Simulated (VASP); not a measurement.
Input of a VASP 6.6.1 run:

The input POSCAR:

```
RuS2
1.0
    3.4363295606      0.0000000000      0.0000000000
   -1.7181647803      2.9759486953      0.0000000000
    0.0000000000      0.0000000000      5.1593450393
Ru S
1 2
Direct
    0.0000000000      0.0000000000      0.0000000000
    0.3333333333      0.6666666667      0.2537758778
    0.6666666667      0.3333333333      0.7462241222
```

The input INCAR.step1:

```
ALGO = Normal
EDIFF = 1E-6
ENCUT = 400
GGA = PE
GGA_COMPAT = F
ISIF = 2
ISMEAR = 0
ISPIN = 2
LASPH = T
LCHARG = T
LMAXMIX = 4
LORBIT = 11
LREAL = F
LWAVE = F
MAGMOM = 0.58 0 0
NBANDS = 24
NEDOS = 2001
NELM = 200
PREC = Accurate
SIGMA = 0.05
```

The input KPOINTS.step1:

```
k-points
0
Gamma
  12 12 8
```

File INCAR.step2:

```
ALGO = Normal
EDIFF = 1E-6
ENCUT = 400
GGA = PE
GGA_COMPAT = F
ICHARG = 11
ISIF = 2
ISMEAR = -5
ISPIN = 2
LASPH = T
LCHARG = F
LMAXMIX = 4
LORBIT = 11
LREAL = F
LWAVE = F
MAGMOM = 0.58 0 0
NBANDS = 24
NEDOS = 1001
NELM = 200
PREC = Accurate
SIGMA = 0.05
```

The input KPOINTS.step2:

```
k-points
0
Gamma
  18 18 12
```

Potentials or basis: VASP PAW PBE potentials, release 64 (Ru_pv, S).

The run is started by

```sh
$ cat potpaw_PBE.64/Ru_pv/POTCAR potpaw_PBE.64/S/POTCAR > POTCAR
$ cp INCAR.step1 INCAR
$ cp KPOINTS.step1 KPOINTS
$ mpirun -np 1 vasp_std > vasp.out
$ cp INCAR.step2 INCAR
$ cp KPOINTS.step2 KPOINTS
$ mpirun -np 1 vasp_std > vasp.out
```

**Question.** Predict the site moments.

**Answer.** Ru +0.60; S +0.07 μB.

**Question.** Predict the net moment.

**Answer.** 0.83 μB per cell.

Caveat: an empty level that is flat over the whole mesh can mark a ghost state of the potentials, or a narrow d or f band.

Time and hardware: the VASP run behind this (3 atoms in its input) took 2.9 min on one MPI rank of Intel Xeon 6975P-C (Granite Rapids). The machine was shared, so the time is rough.
